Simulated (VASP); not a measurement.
Write the native input for VASP 6.6.1 that does the following.

```yaml
Task: single point
Functional: PBE
Potentials_or_basis: VASP PAW PBE potentials, release 64 (V_sv, Mo_sv, N)
Cutoff: 600 eV
k_mesh: 5 × 5 × 3
Occupations: gaussian, width 0.15 eV
Spin: collinear spin, ferromagnetic start
Starting_moments: "[2.0, 1.0, 0.0, 0.0] μB"
Dipole_correction: no
Further_INCAR_settings: ALGO = Normal; EDIFF = 1e-06; NBANDS = 30
```

The structure of VMoN2 lies in POSCAR:

```
VMoN2
1.0
    2.6197597603      0.0000000000      0.0000000000
    0.0000000000      2.6197597603      0.0000000000
    0.0000000000      0.0000000000      5.2448367343
V Mo N
1 1 2
Direct
    0.0000000000      0.0000000000      0.5000000000
    0.0000000000      0.0000000000      0.0000000000
    0.5000000000      0.5000000000      0.2490782664
    0.5000000000      0.5000000000      0.7509217336
```

The cell was generated, and may not be a known phase.

These files were run (other wordings do the same):

INCAR

```
ALGO = Normal
EDIFF = 1E-6
ENCUT = 600
GGA = PE
GGA_COMPAT = False
ISIF = 2
ISMEAR = 0
ISPIN = 2
LASPH = True
LCHARG = True
LELF = True
LMAXMIX = 4
LORBIT = 11
LREAL = False
LVHAR = True
LWAVE = False
MAGMOM = 2 1 0 0
NBANDS = 30
NELM = 200
PREC = Accurate
SIGMA = 0.15
```

KPOINTS

```
k-points
0
Gamma
  5 5 3
```

Potentials or basis: VASP PAW PBE potentials, release 64 (V_sv, Mo_sv, N).

Launch:

```bash
$ cat potpaw_PBE.64/V_sv/POTCAR potpaw_PBE.64/Mo_sv/POTCAR potpaw_PBE.64/N/POTCAR > POTCAR
$ mpirun -np 1 vasp_std > vasp.out
```

Results of the run:

```
Pressure                                              : 0.5 GPa
Net moment                                            : 0.00 μB per cell
Valence electrons inside the program's atomic spheres : V 11.60; Mo 12.61; N 3.67
```

Caveat: the k points lie up to 0.48 Å⁻¹ apart; the moments typed at the start vanished in this run.

Wall time 53 s on 1 thread of Intel Xeon 8481C, on a shared host, peak memory 0.19 GiB.
